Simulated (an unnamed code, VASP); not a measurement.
One calculation of AlN, two programs

```
Al N
1.0
    -1.63784    2.83682    0.00000
     0.00000    0.00000    4.10063
     4.91352    2.83682    0.00000
Al N
4 4
Direct
  0.53650 0.75000 0.30501
  0.00000 0.75000 0.66667
  0.00000 0.25000 0.33333
  0.50000 0.25000 0.83333
  0.50000 0.25000 0.16667
  0.00000 0.25000 0.66667
  0.00000 0.75000 0.33333
  0.50000 0.75000 0.83333
```

Alike in both runs: task single point; functional LDA; k mesh 8 × 6 × 4; occupations gaussian, width 0.05 eV; no spin polarisation.

```csv
,VASP,unnamed code
version,VASP 6.6.1,unnamed code
potentials or method,"VASP PAW LDA potentials, release 64 (Al, N), cutoff 520 eV","scalar-relativistic, plane waves, PAW"
valence electrons in the cell,32,32
```

The unnamed code gave:

* gap on the k mesh at the Fermi level (eV): 2.06
* least direct gap on the mesh (eV): 2.09
* pressure (GPa): 14.6
* traceless stress, the component that is largest in VASP (GPa): 21.86
* rms of the force components (eV/Å): 3.146

Problem. Which values does VASP return?

Solution. gap on the k mesh at the Fermi level (eV): 2.04; least direct gap on the mesh (eV): 2.09; pressure (GPa): 15.6; traceless stress, the component that is largest in VASP (GPa): 22.59; rms of the force components (eV/Å): 3.191.

LDA's correlation is that of Perdew and Zunger in VASP and of Perdew and Wang (1992) in the unnamed code. Atom by atom the forces differ by 0.051 eV/Å (rms over components).

How long it took:

|  | VASP | unnamed code |
| --- | --- | --- |
| wall time | not given | 11 s |
| run on | 1 core | 2 threads |
| processor | Intel Xeon Platinum 8375C (Ice Lake) | Arm Neoverse N1 |
| launch command | `mpirun -np 1 vasp_std > vasp.out` | `dft run input.yaml --threads 2 --pin off --max-ram 4096MiB --backend cpu --events-out ev --progress --plain --runs-dir out` |

Each time is that of a single run on a shared host, so it is rough. A time includes anything else that the run computed. The unnamed code was a development build. These times show the scale of the cost.
